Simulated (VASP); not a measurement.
Crystal: FeO.

```
CELL_PARAMETERS angstrom
2.89529 0.00000 0.00000
-1.44764 2.50739 0.00000
0.00000 0.00000 5.46356
ATOMIC_POSITIONS crystal
Fe 0.00000 0.00000 0.00000
Fe 0.00000 0.00000 0.50000
O 0.33333 0.66667 0.25000
O 0.66667 0.33333 0.75000
```

Base run:

```yaml
Program: VASP 6.6.1
Functional: PBE
Potentials_or_basis: VASP PAW PBE potentials, release 64 (Fe, O)
Cutoff: 600 eV
k_mesh: 12 × 12 × 8
Occupations: gaussian, width 0.05 eV
Spin: no spin polarisation
```

Its results: band gap on the k mesh zero (bands 14 and 15 overlap by 0.42 eV); pressure -27.2 GPa.

Question: The run is repeated on the same cell with these changes: spin from no spin polarisation to collinear spin, antiferromagnetic start; further incar settings from ALGO = Normal; EDIFF = 1e-06; NBANDS = 22 to ALGO = Normal; EDIFF = 1e-06; NBANDS = 26. What comes out?

Answer: Band gap on the k mesh zero (filled and empty bands overlap); pressure -4.7 GPa; net moment 0.00 μB per cell; site moments Fe +3.35, -3.35; O +0.00 μB.

Caveats: semilocal functionals often make such compounds metallic where correlation or magnetic order opens a gap, which also shifts bond lengths; the stress differs along the axes, from -34 to -24 GPa (at least some runs); the cell stands under tension (at least some runs).

Timing: of two timed runs behind this (PBE single point; inputs of 4 atoms), the shorter took 64 s of wall time and the longer 3 min, on one MPI rank of virtual AMD Turin. Launch command: `mpirun -np 1 vasp_std > vasp.out`. The hosts were shared with other jobs, which can slow a run.
